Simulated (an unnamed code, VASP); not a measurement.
**One calculation of Ge, two programs**

```xyz
2
Lattice="-2.5745 2.5745 1.3974 2.5745 -2.5745 1.3974 2.5745 2.5745 -1.3974" Properties=species:S:1:pos:R:3 pbc="T T T"
Ge    0.0000    0.0000    1.3974
Ge    2.5745    0.0000    0.6987
```

Alike in both runs: task relaxation of cell and atoms; functional BLYP; dispersion D4; k mesh 11 × 11 × 11; occupations fermi-dirac, width 0.05 eV; no spin polarisation.

|  | VASP | unnamed code |
| --- | --- | --- |
| version | VASP 6.6.1 | unnamed code |
| potentials or method | VASP PAW PBE potentials, release 64 (Ge_d), cutoff 600 eV | all-electron LAPW, scalar-relativistic |

```csv
,VASP,unnamed code,unnamed code less VASP
relaxed volume (Å³/atom),19.48,19.45,-0.031
relaxed length of the cell vector where the two differ most in proportion (Å),3.967,3.966,-0.0010
```

VASP's potentials were made for PBE, not for BLYP. The unnamed code ran all-electron here, and VASP with PAW potentials.

Run times:

|  | VASP | unnamed code |
| --- | --- | --- |
| wall time | not given | 195 s |
| run on | 1 core | 1 thread |
| processor | AMD EPYC 7R13 | Intel Xeon at 2.5 GHz (Skylake/Cascade Lake) |
| launch command | `mpirun -np 1 vasp_std > vasp.out` | `dft run input.yaml --threads 1 --pin off --max-ram 3072MiB --backend cpu --events-out ev --progress --plain --runs-dir out` |

Each run was timed once on a host shared with other jobs, which can slow it. The unnamed code's time covers its whole relaxation, of 6 steps. The unnamed code was a development build. These times show the scale of the cost.
